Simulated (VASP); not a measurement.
Na3ScTlP3, 8 atoms in the cell. Symmetry: P4mm, No. 99, tetragonal system. The conventional cell has a = 5.075 Å, b = 5.075 Å, c = 7.773 Å, α = 90.00°, β = 90.00°, γ = 90.00°. Within 4.0 Å of Na (site symmetry 4mm) lie 1 Sc at 3.03 Å and 4 P at 3.48 Å and 4 Na at 3.54 Å and 4 Tl at 3.60 Å. Na (site symmetry 2mm) has 3 P at 2.92 to 3.43 Å and 2 Sc at 3.41 Å and 6 Na at 3.54 to 3.59 Å and 2 Tl at 3.77 Å within 3.8 Å. Sc (site symmetry 4mm) has 8 P at 2.62 to 3.59 Å and 5 Na at 3.03 to 3.41 Å within 3.6 Å. Tl (site symmetry 4mm) has 5 P at 2.68 to 3.27 Å and 8 Na at 3.60 to 3.77 Å within 3.8 Å. P (site symmetry 2mm) has 6 P at 2.61 to 3.59 Å and 2 Sc at 2.62 Å and 3 Na at 2.92 to 3.48 Å and 2 Tl at 3.27 Å within 3.6 Å. Within 3.6 Å of P (site symmetry 4mm) lie 4 P at 2.61 Å and 1 Tl at 2.68 Å and 4 Na at 3.43 Å and 4 Sc at 3.59 Å. The cell was generated, and may not be a known phase.

| Property | Result |
| --- | --- |
| Program | VASP 6.6.1 |
| Task | single point |
| Functional | PBE |
| Potentials or basis | VASP PAW PBE potentials, release 64 (Na_pv, Sc_sv, Tl_d, P) |
| Cutoff | 500 eV |
| k mesh | 3 × 3 × 3 |
| Occupations | gaussian, width 0.2 eV |
| Spin | no spin polarisation |
| Dipole correction | no |
| Further INCAR settings | ALGO = Normal; EDIFF = 1e-06; NBANDS = 40 |

Potentials or basis: VASP PAW PBE potentials, release 64 (Na_pv, Sc_sv, Tl_d, P).

The run is started by

```sh
$ cat potpaw_PBE.64/Na_pv/POTCAR potpaw_PBE.64/Sc_sv/POTCAR potpaw_PBE.64/Tl_d/POTCAR potpaw_PBE.64/P/POTCAR > POTCAR
$ mpirun -np 1 vasp_std > vasp.out
```

Hardware: 1 thread of Intel(R) Xeon(R) Processor (Emerald Rapids) (shared host).

Question: How long does it take, and how much memory?

Answer: Run time: 55 s on 1 thread of Intel(R) Xeon(R) Processor (Emerald Rapids), with other jobs on the host, peak memory 0.32 GiB. Counts: scf iterations 14, k points 6.
